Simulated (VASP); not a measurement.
Input of a VASP 6.6.1 run:

File INCAR:

```
  PREC = Accurate
  ENCUT = 600
  EDIFF = 1E-6
  ISMEAR = 0
  SIGMA = 0.2
  LREAL = F
  LASPH = T
  NELM = 120
  ALGO = Normal
  ISIF = 2
  LWAVE = F
  LCHARG = F
  GGA = PE
  NBANDS = 23
  GGA_COMPAT = F
```

File KPOINTS:

```
regular mesh
0
Gamma
  4 4 3
```

File POSCAR:

```
Si6C
1.0
    4.7782173422      0.0000000028      0.0000000000
   -2.3891086735      4.1380576018      0.0000000000
    0.0000000000      0.0000000000      4.9049048710
Si C
6 1
Direct
    0.6412828623      0.0000000000      0.7499803095
    0.0000000000      0.6412828623      0.7499803095
    0.3587171377      0.3587171377      0.7499803095
    0.6412828623      0.0000000000      0.2500196905
    0.0000000000      0.6412828623      0.2500196905
    0.3587171377      0.3587171377      0.2500196905
    0.0000000000      0.0000000000      0.5000000000
```

Potentials or basis: VASP PAW PBE potentials, release 64 (Si, C).

Run with:

```console
$ cat potpaw_PBE.64/Si/POTCAR potpaw_PBE.64/C/POTCAR > POTCAR
$ mpirun -np 1 vasp_std > vasp.out
```

(1) Estimate the pressure.

(2) Predict the band gap on the k mesh.

(3) What does it give for the largest force?

Answers

(1) 0.0 GPa.

(2) zero (bands 14 and 15 overlap by 3.35 eV).

(3) 0.022 eV/Å.

Caveat: the k points lie up to 0.43 Å⁻¹ apart, too coarse for converged energies and pressures of a metal.

Time and hardware: the PBE single point behind this (7 atoms in its input) took 37 s on one MPI rank of Intel Xeon 8481C. The host was shared with other jobs.
